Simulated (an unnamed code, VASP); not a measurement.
## Two plane-wave programs on InP

POSCAR

```
InP
1.0
    0.0000000000      2.9690636329      2.9690636329
    2.9690636329      0.0000000000      2.9690636329
    2.9690636329      2.9690636329      0.0000000000
In P
1 1
Direct
    0.0000000000      0.0000000000      0.0000000000
    0.7500000000      0.7500000000      0.7500000000
```

File INCAR.step1:

```
PREC = Accurate
ENCUT = 520
ISMEAR = -1
SIGMA = 0.05
LREAL = F
LASPH = T
NELM = 60
NBANDS = 16
GGA = PE
ALGO = Normal
EDIFF = 1E-4
LWAVE = T
LCHARG = F
```

File INCAR.step2:

```
PREC = Accurate
ENCUT = 520
EDIFF = 1E-6
ISMEAR = -1
SIGMA = 0.05
LREAL = F
LASPH = T
NELM = 60
ALGO = Normal
ISIF = 2
LWAVE = F
LCHARG = F
METAGGA = R2SCAN
LMIXTAU = T
IVDW = 13
VDW_S6 = 1.0
VDW_S8 = 0.6018749
VDW_A1 = 0.51559235
VDW_A2 = 5.77342911
NBANDS = 16
ISTART = 1
```

The input KPOINTS:

```
regular mesh
0
Gamma
  8 8 8
```

File input.yaml:

```yaml
crystal:
  lattice:
    - [0.0, 2.9690636329, 2.9690636329]
    - [2.9690636329, 0.0, 2.9690636329]
    - [2.9690636329, 2.9690636329, 0.0]
  atoms:
    - { symbol: In, position: [0.0, 0.0, 0.0] }
    - { symbol: P, position: [0.75, 0.75, 0.75] }
hamiltonian:
  xc: r2scan
  pseudopotentials: { kind: paw }
  dispersion: d4
kpoints:
  mp_grid: { grid: [8, 8, 8] }
scf:
  occupations: { method: fermi_dirac, width: 0.05 }
output:
  forces: true
  stress: true
  eigenvalues: true
```

Alike in both runs: task single point; functional r2SCAN; dispersion D4; k mesh 8 × 8 × 8; occupations fermi-dirac, width 0.05 eV; no spin polarisation.

```csv
,VASP,unnamed code
version,VASP 6.6.1,unnamed code
potentials or method,"VASP PAW PBE potentials, release 64 (In_d, P)",unnamed-code PAW
plane-wave cutoff (eV),520,500
valence electrons in the cell,18,18
```

VASP gave:

- gap on the k mesh at the Fermi level (eV): 0.94
- least direct gap on the mesh (eV): 0.94
- pressure (GPa): -1.8

Question: Which values does the unnamed code return?

Answer: gap on the k mesh at the Fermi level (eV): 0.94; least direct gap on the mesh (eV): 0.94; pressure (GPa): -1.7.

VASP's potentials were made for PBE, not for r2SCAN.

How long it took:

- unnamed code: 2.9 s of wall time on 2 threads of an Arm Neoverse V2, started by `dft run input.yaml --threads 2 --pin off --max-ram 5120MiB --backend cpu --events-out ev --progress --plain --runs-dir out`.

Each run was timed once on a shared host, so it is rough. A run may also have computed things that aren't shown. The unnamed code was a development build.
